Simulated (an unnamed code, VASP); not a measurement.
# ScIn4: VASP beside the unnamed code

```
Sc In
1.0
     5.28676    0.00000    0.00000
     0.00000    5.28676    0.00000
     0.00000    0.00000    5.28676
Sc In
1 4
Direct
  0.00000 0.00000 0.00000
  0.50000 0.00000 0.00000
  0.00000 0.50000 0.00000
  0.00000 0.00000 0.50000
  0.50000 0.50000 0.50000
```

Alike in both runs: task relaxation of cell and atoms; functional PBE; k mesh 4 × 4 × 4; occupations gaussian, width 0.1 eV; no spin polarisation.

```csv
,VASP,unnamed code
version,VASP 6.6.1,unnamed code
potentials or method,"VASP PAW PBE potentials, release 64 (Sc_sv, In_d)","scalar-relativistic, plane waves, PAW"
plane-wave cutoff (eV),600,420
valence electrons in the cell,63,63
```

|  | VASP | unnamed code | unnamed code less VASP |
| --- | --- | --- | --- |
| gap on the k mesh at the Fermi level, each at its own relaxed structure (eV) | none | none | - |
| relaxed volume (Å³/atom) | 36.18 | 35.60 | -0.577 |
| relaxed length of the cell vector where the two differ most in proportion (Å) | 5.656 | 5.625 | -0.0302 |

A gap of «none» marks a metal or a gap that the smearing closes.

Noted on VASP's run: the volume moved by over 15 %.

Time and hardware:

|  | VASP | unnamed code |
| --- | --- | --- |
| wall time | not given | 14 s |
| run on | 1 core | 1 thread |
| processor | Intel Xeon 6975P-C (Granite Rapids) | Intel Xeon Platinum 8488C (Sapphire Rapids) |
| launch command | `mpirun -np 1 vasp_std > vasp.out` | `dft run input.yaml --threads 1 --pin off --max-ram 2560MiB --backend cpu --events-out ev --progress --plain --runs-dir out` |

Each time is that of a single run on a shared host, so it is rough. The unnamed code's time covers its whole relaxation, of 4 steps. The unnamed code was a development build. These times show the scale of the cost.
